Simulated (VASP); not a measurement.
# CdMo (Fm-3m) in VASP: single point with r2SCAN

Aim: the single point of CdMo with r2SCAN.

All numbers are computed with VASP 6.6.1; they aren't measurements. Logs are shortened: lines on timing, memory, paths and dates and some standing lists are left out, and cuts for length are marked.

### 1 The cell of the first run

It takes space group Fm-3m (No. 225, cubic). Conventional cell: a = 5.304 Å, b = 5.304 Å, c = 5.304 Å, α = 90.00°, β = 90.00°, γ = 90.00°. Cd (site symmetry m-3m) has 6 Mo at 2.65 Å within 3.5 Å. Mo (site symmetry m-3m) has 6 Cd at 2.65 Å within 3.5 Å.

### 2 Single point, r2SCAN

Input file POSCAR:

```
CdMo
1.0
    0.0000000000      2.6519631600      2.6519631600
    2.6519631600      0.0000000000      2.6519631600
    2.6519631600      2.6519631600      0.0000000000
Cd Mo
1 1
Direct
    0.5000000000      0.5000000000      0.5000000000
    0.0000000000      0.0000000000      0.0000000000
```

Input file INCAR.step1:

```
PREC = Accurate ; ENCUT = 550
ISMEAR = 1 ; SIGMA = 0.0221
LREAL = False ; LASPH = True
NELM = 120 ; NBANDS = 20
GGA = PE ; ALGO = Normal
EDIFF = 1E-5 ; LWAVE = True
LCHARG = False ; GGA_COMPAT = False
```

Input file INCAR.step2:

```
PREC = Accurate ; ENCUT = 550
EDIFF = 1E-6 ; ISMEAR = 1
SIGMA = 0.0221 ; LREAL = False
LASPH = True ; NELM = 120
ALGO = Normal ; ISIF = 2
LWAVE = False ; LCHARG = False
METAGGA = R2SCAN ; LMIXTAU = True
NBANDS = 20 ; ISTART = 1
GGA_COMPAT = False
```

Input file KPOINTS:

```
Automatic mesh
0
Gamma
  8 8 8
```

Potentials or basis: VASP PAW PBE potentials, release 64 (Cd, Mo_sv).

Launch:

```bash
$ cat potpaw_PBE.64/Cd/POTCAR potpaw_PBE.64/Mo_sv/POTCAR > POTCAR
$ cp INCAR.step1 INCAR
$ mpirun -np 1 vasp_std > vasp.out
$ cp INCAR.step2 INCAR
$ mpirun -np 1 vasp_std > vasp.out
```

OUTCAR:

```text
PREC = Accurate
   ENCUT = 550
   EDIFF = 1E-6
   ISMEAR = 1
   LREAL = False
   LASPH = True
   NELM = 120
   ISIF = 2
   METAGGA = R2SCAN
   ISTART = 1

 ion  position               nearest neighbor table
   1  0.500  0.500  0.500-   2 2.65   2 2.65   2 2.65   2 2.65   2 2.65   2 2.65
   2  0.000  0.000  0.000-   1 2.65   1 2.65   1 2.65   1 2.65   1 2.65   1 2.65

  LATTYP: Found a face centered cubic cell.
 ALAT       =     5.3039263200

  Lattice vectors:

 A1 = (   0.0000000000,   2.6519631600,   2.6519631600)
 A2 = (   2.6519631600,   0.0000000000,   2.6519631600)
 A3 = (   2.6519631600,   2.6519631600,   0.0000000000)

Analysis of symmetry for initial positions (statically):
=====================================================================
 Subroutine PRICEL returns:
 Original cell was already a primitive cell.

 Routine SETGRP: Setting up the symmetry group for a
 face centered cubic supercell.

 Subroutine GETGRP returns: Found 48 space group operations
 (whereof 48 operations were pure point group operations)
 out of a pool of 48 trial point group operations.

The static configuration has the point symmetry O_h .

Analysis of symmetry for dynamics (positions and initial velocities):
=====================================================================
 Subroutine PRICEL returns:
 Original cell was already a primitive cell.

 Routine SETGRP: Setting up the symmetry group for a
 face centered cubic supercell.

 Subroutine GETGRP returns: Found 48 space group operations
 (whereof 48 operations were pure point group operations)
 out of a pool of 48 trial point group operations.

The dynamic configuration has the point symmetry O_h .

 Subroutine INISYM returns: Found 48 space group operations
 (whereof 48 operations are pure point group operations),
 and found     1 'primitive' translations

----------------------------------------------------------------------------------------

                                     Primitive cell

  volume of cell :      37.3020

  direct lattice vectors                    reciprocal lattice vectors
     0.000000000  2.651963160  2.651963160    -0.188539572  0.188539572  0.188539572
     2.651963160  0.000000000  2.651963160     0.188539572 -0.188539572  0.188539572
     2.651963160  2.651963160  0.000000000     0.188539572  0.188539572 -0.188539572

  length of vectors
     3.750442268  3.750442268  3.750442268     0.326560118  0.326560118  0.326560118
[... 78 lines left out ...]
   LASPH  =      T    aspherical Exc in radial PAW
   ENCUT  =  550.0 eV  40.42 Ry    6.36 a.u.   7.17  7.17  7.17*2*pi/ulx,y,z
   NELM   =    120;   NELMIN=  2; NELMDL=  0     # of ELM steps
   EDIFF  = 0.1E-05   stopping-criterion for ELM
   LREAL  =      F    real-space projection
   EDIFFG = 0.1E-04   stopping-criterion for IOM
   NSW    =      0    number of steps for IOM
   IBRION =     -1    ionic relax: 0-MD 1-quasi-New 2-CG
   NFREE  =      0    steps in history (QN), initial steepest desc. (CG)
   ISIF   =      2    stress and relaxation
   ISYM   =      2    0-nonsym 1-usesym 2-fastsym
   POTIM  = 0.5000    time-step for ionic-motion
   TEBEG  =    0.0;   TEEND  =   0.0 temperature during run
   PSTRESS=    0.0 pullay stress
   NELECT =      26.0000    total number of electrons
   NUPDOWN=      -1.0000    fix difference up-down
   EMIN   =  10.00;   EMAX   =-10.00  energy-range for DOS
   EFERMI =   0.00;   METHOD = LEGACY
   ISMEAR =     1;   SIGMA  =   0.02  broadening in eV -4-tet -1-fermi 0-gaus
   EFERMI_NEDOS =   21; number of points for ismear=-14 and -15
   IALGO  =     38    algorithm
   IMIX   =      4    mixing-type and parameters
     AMIX     =   0.40;   BMIX     =  1.00
     AMIX_MAG =   1.60;   BMIX_MAG =  1.00
  volume/ion in A,a.u.               =      18.65       125.86
  Fermi-wavevector in a.u.,A,eV,Ry     =   1.451516  2.742967 28.666093  2.106898
  Thomas-Fermi vector in A             =   2.569004
   LORBIT       =      0    0 simple, 1 ext, 2 COOP (PROOUT), +10 PAW based schemes
   METAGGA = R2SCAN    functional components
   LHFCALC =     F    Hartree Fock is set to
   AEXX    =    0.0000 exact exchange contribution
   IVDW    =     0    specifies the selected vdW correction
   LEPSILON=     F    determine dielectric tensor
   LRPA    =     F    only Hartree local field effects (RPA)
 non-spin polarized calculation
 Methfessel and Paxton  Order N= 1 SIGMA  =   0.02
  energy-cutoff  :      550.00
  volume of cell :       37.30
 maximum number of plane-waves:      1106
 NGX is ok and might be reduce to    30

 number of electron      26.0000003 magnetization

 Free energy of the ion-electron system (eV)
  ---------------------------------------------------
  ext. energy  EPLUGINS =         0.00000000
  ---------------------------------------------------
  free energy    TOTEN  =       -42.92177020 eV

  energy without entropy =      -42.92155824  energy(sigma->0) =      -42.92169955

 E-fermi :   6.3772     XC(G=0): -13.0344

 val. band max:        6.3448296569   @ k =  -0.1250   0.1250   0.0000
 cond. band min:       6.3809454799   @ k =   0.2500   0.1250   0.0000
 fundamental gap:      0.0361158230
 Fermi energy:         6.3772446296

 k-point     1 :       0.0000    0.0000    0.0000
  band No.  band energies     occupation
      1     -56.5752      2.00000
      2     -29.9252      2.00000
      3     -29.9252      2.00000
      4     -29.9252      2.00000
      5      -3.1436      2.00000
      6      -3.1436      2.00000
[... 541 lines left out ...]
     19      17.7783      0.00000
     20      20.0956      0.00000

 [... further k-points ...]

------------------------ aborting loop because EDIFF is reached ----------------------------------------

  FORCE on cell =-STRESS in cart. coord.  units (eV):
  Direction    XX          YY          ZZ          XY          YZ          ZX
  --------------------------------------------------------------------------------------
  -------------------------------------------------------------------------------------
  Total        2.7084452      2.7084452      2.7084452      0.0000000      0.0000000      0.0000000
  in kB      116.3317266    116.3317266    116.3317266      0.0000000      0.0000000      0.0000000
  external PRESSURE =     116.3317266 kB  Pullay stress =       0.0000000 kB

 VOLUME and BASIS-vectors are now :
 -----------------------------------------------------------------------------
  energy-cutoff  :      550.00
  volume of cell :       37.30
      direct lattice vectors                 reciprocal lattice vectors
     0.000000000  2.651963160  2.651963160    -0.188539572  0.188539572  0.188539572
     2.651963160  0.000000000  2.651963160     0.188539572 -0.188539572  0.188539572
     2.651963160  2.651963160  0.000000000     0.188539572  0.188539572 -0.188539572

 POSITION                                       TOTAL-FORCE (eV/Angst)
 -----------------------------------------------------------------------------------
      2.65196      2.65196      2.65196         0.000000     -0.000000      0.000000
      0.00000      0.00000      0.00000        -0.000000      0.000000     -0.000000
 -----------------------------------------------------------------------------------
    total drift:                                0.000000      0.000000      0.000000

  FREE ENERGIE OF THE ION-ELECTRON SYSTEM (eV)
  ---------------------------------------------------
  free  energy   TOTEN  =       -42.9217702011 eV

  energy  without entropy=      -42.9215582450  energy(sigma->0) =      -42.92169955
```

OUTCAR.step1:

```text
PREC = Accurate
   ENCUT = 550
   ISMEAR = 1
   LREAL = False
   LASPH = True
[... 774 lines left out ...]
      2.65196      2.65196      2.65196         0.000000      0.000000      0.000000
      0.00000      0.00000      0.00000        -0.000000     -0.000000     -0.000000
 -----------------------------------------------------------------------------------
    total drift:                                0.000000      0.000000      0.000000

  FREE ENERGIE OF THE ION-ELECTRON SYSTEM (eV)
  ---------------------------------------------------
  free  energy   TOTEN  =        -8.4937219631 eV

  energy  without entropy=       -8.4938048650  energy(sigma->0) =       -8.49374960
```

OSZICAR.step1:

```text
N       E                     dE             d eps       ncg     rms          rms(c)
DAV:   1     0.219325124481E+03    0.21933E+03   -0.15054E+04  1160   0.139E+03
DAV:   2    -0.412253194182E+01   -0.22345E+03   -0.21774E+03  1244   0.390E+02
DAV:   3    -0.913614081984E+01   -0.50136E+01   -0.49867E+01  1300   0.631E+01
DAV:   4    -0.915312631583E+01   -0.16985E-01   -0.16984E-01  1260   0.373E+00
DAV:   5    -0.915321746719E+01   -0.91151E-04   -0.91151E-04  1260   0.264E-01    0.115E+01
DAV:   6    -0.853460868854E+01    0.61861E+00   -0.19202E+00  1212   0.107E+01    0.491E+00
DAV:   7    -0.850045808695E+01    0.34151E-01   -0.85239E-02  1260   0.326E+00    0.323E+00
DAV:   8    -0.849408627918E+01    0.63718E-02   -0.14173E-02  1212   0.864E-01    0.848E-01
DAV:   9    -0.849368878337E+01    0.39750E-03   -0.18252E-03  1240   0.452E-01    0.545E-02
DAV:  10    -0.849370805429E+01   -0.19271E-04   -0.16805E-05  1252   0.371E-02    0.296E-02
DAV:  11    -0.849372164891E+01   -0.13595E-04   -0.99017E-06   724   0.299E-02    0.273E-03
DAV:  12    -0.849372196307E+01   -0.31416E-06   -0.82950E-07   584   0.881E-03
   1 F= -.84937220E+01 E0= -.84937496E+01  d E =0.829019E-04
```

It took 2.3 min on 1 thread of Intel Xeon 8481C, shared host; peak memory 0.18 GiB.

What came out:

- Free energy: -42.9218 eV
- Pressure: 11.6 GPa
- Band gap on the k mesh: zero (bands 13 and 14 overlap by 1.16 eV)

Caveat: the cell stands under pressure; the PAW data sets were made with another functional, which shifts forces and pressure a little.

The gap in the log of VASP goes by the Fermi energy; the results here count the filled bands.